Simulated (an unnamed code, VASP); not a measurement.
Two plane-wave programs on ZrGe2Pd3

```
Zr Ge Pd
1.0
     5.39141    0.00000    0.00000
    -2.69570    4.66909    0.00000
     0.00000    0.00000    7.65230
Zr Ge Pd
1 2 3
Direct
  0.00000 0.00000 0.50000
  0.00000 0.00000 0.15324
  0.00000 0.00000 0.84676
  0.50000 0.00000 0.50000
  0.00000 0.50000 0.50000
  0.50000 0.50000 0.50000
```

Alike in both runs: functional PBE; k mesh 4 × 4 × 3; occupations gaussian, width 0.2 eV; no spin polarisation.

The unnamed code relaxed the structure, and its values are those at the end. VASP's run is a single point on that final structure, the one shown.

|  | VASP | unnamed code |
| --- | --- | --- |
| version | VASP 6.6.1 | unnamed code |
| potentials or method | VASP PAW PBE potentials, release 64 (Zr_sv, Ge_d, Pd) | scalar-relativistic, plane waves, PAW |
| plane-wave cutoff (eV) | 620 | 420 |
| valence electrons in the cell | 70 | 94 |

```tsv
	VASP	unnamed code	unnamed code less VASP
gap on the k mesh at the Fermi level (eV)	none	none	-
pressure (GPa)	0.0	0.0	-0.01
rms of the force components (eV/Å)	0.012	0.013	+0.0007
```

A gap of «none» marks a metal or a gap that the smearing closes. With one functional, cell and mesh, what is left measures potentials, basis and numerics. VASP's potentials hold 70 valence electrons a cell and the unnamed code's 94, so a difference there can come from the potentials and not from the codes.

Time and hardware:

- unnamed code: 60 s of wall time on 1 thread of an Intel Xeon at 2.7 GHz, started by `dft run input.yaml --threads 1 --pin off --max-ram 2560MiB --backend cpu --events-out ev --progress --plain --runs-dir out`.

Each time is that of a single run on a host shared with other jobs, which can slow it. The unnamed code's time covers its whole relaxation, of 11 steps. The unnamed code was a development build. These times show the scale of the cost.
